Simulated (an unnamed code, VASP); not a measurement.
Two plane-wave programs on Ba2MgC6N6O6

```
Ba Mg C N O
1.0
     3.48970    2.01478    5.65870
    -3.48970    2.01478    5.65870
     0.00000   -4.02956    5.65870
Ba Mg C N O
2 1 6 6 6
Cartesian
  0.0000 0.0000 13.3151
  0.0000 0.0000 3.6610
  0.0000 0.0000 0.0000
  -1.2832 0.3482 6.9697
  0.3401 -1.2854 6.9697
  0.9431 0.9372 6.9697
  1.2832 -0.3482 10.0064
  -0.3401 1.2854 10.0064
  -0.9431 -0.9372 10.0064
  -0.9724 -0.9732 6.9650
  1.3290 -0.3555 6.9650
  -0.3566 1.3287 6.9650
  0.9724 0.9732 10.0111
  -1.3290 0.3555 10.0111
  0.3566 -1.3287 10.0111
  -2.5437 0.6570 6.9889
  0.7029 -2.5314 6.9889
  1.8408 1.8744 6.9889
  2.5437 -0.6570 9.9872
  -0.7029 2.5314 9.9872
  -1.8408 -1.8744 9.9872
```

Alike in both runs: functional PBE; k mesh 4 × 4 × 4; occupations fermi-dirac, width 0.02 eV; no spin polarisation.

The unnamed code relaxed the structure, and its values are those at the end. VASP's run is a single point on that final structure, the one shown.

```csv
,VASP,unnamed code
version,VASP 6.6.1,unnamed code
potentials or method,"VASP PAW PBE potentials, release 64 (Ba_sv, Mg_sv, C, N, O)","plane-wave PAW, scalar-relativistic"
plane-wave cutoff (eV),840,420
valence electrons in the cell,120,120
```

|  | VASP | unnamed code | unnamed code less VASP |
| --- | --- | --- | --- |
| gap on the k mesh at the Fermi level (eV) | 4.24 | 4.26 | +0.021 |
| pressure (GPa) | 3.6 | 2.6 | -1.05 |
| rms of the force components (eV/Å) | 0.077 | 0.008 | -0.0698 |

With one functional, cell and mesh, what is left measures potentials, basis and numerics. The unnamed code's warnings: stress scf threshold loose.

Neither program's run includes spin-orbit coupling.

Time and hardware:

- unnamed code: 99 s of wall time on 2 threads of an Intel Xeon at 2.5 GHz (Skylake/Cascade Lake), started by `dft run input.yaml --threads 2 --pin off --max-ram 5120MiB --backend cpu --events-out ev --progress --plain --runs-dir out`.

Each run was timed once on a host shared with other jobs, which can slow it. The unnamed code's time covers its whole relaxation, of 6 steps. The unnamed code was a development build.
